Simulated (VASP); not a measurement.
A run of VASP 6.6.1 is set up as follows.

The input INCAR:

```
ALGO = Normal
EDIFF = 1E-6
ENCUT = 1340
GGA = PE
GGA_COMPAT = False
ISIF = 2
ISMEAR = -1
IVDW = 12
LASPH = True
LCHARG = False
LREAL = False
LWAVE = False
NBANDS = 57
NELM = 120
PREC = Accurate
SIGMA = 0.1
```

Contents of KPOINTS:

```
k-points
0
Gamma
  5 5 2
```

Contents of POSCAR:

```
FeCuSO
1.0
    3.7863880000      0.0000000000      0.0000000000
    0.0000000000      3.7863880000      0.0000000000
    0.0000000000      0.0000000000      8.5646720000
Cu S Fe O
2 2 2 2
Direct
    0.7500000000      0.2500000000      0.5000000000
    0.2500000000      0.7500000000      0.5000000000
    0.2500000000      0.2500000000      0.3442000000
    0.7500000000      0.7500000000      0.6558000000
    0.2500000000      0.7500000000      0.0000000000
    0.7500000000      0.2500000000      0.0000000000
    0.2500000000      0.2500000000      0.9256000000
    0.7500000000      0.7500000000      0.0744000000
```

Potentials or basis: VASP PAW PBE potentials, release 64 (Cu_sv_GW, S, Fe_sv, O_h).

Run with:

```console
$ cat potpaw_PBE.64/Cu_sv_GW/POTCAR potpaw_PBE.64/S/POTCAR potpaw_PBE.64/Fe_sv/POTCAR potpaw_PBE.64/O_h/POTCAR > POTCAR
$ mpirun -np 1 vasp_std > vasp.out
```

**Question.** Estimate the dispersion energy per atom.

**Answer.** -0.249 eV.

**Question.** What does it give for the pressure?

**Answer.** -11.0 GPa.

**Question.** Predict the band gap on the k mesh.

**Answer.** Zero (bands 47 and 48 overlap by 0.68 eV).

**Question.** Estimate the largest force.

**Answer.** 0.820 eV/Å.

Stress tensor (GPa, compression positive):
```
-13.65   0.00   0.00
  0.00 -13.65   0.00
  0.00   0.00  -5.84
```

Caveat: the k points lie up to 0.37 Å⁻¹ apart, too coarse for converged energies and pressures of a metal; the run has no spin polarisation; semilocal functionals often make such compounds metallic where correlation or magnetic order opens a gap, which also shifts bond lengths. With open d or f shells a metallic result of PBE can be an artefact of self-interaction; +U or a hybrid may open a gap.

The PBE+D3(BJ) single point behind this (8 atoms in its input) took 14 min of wall time on one MPI rank of Intel Xeon Platinum 8375C (Ice Lake). The host was shared, so the time is rough.
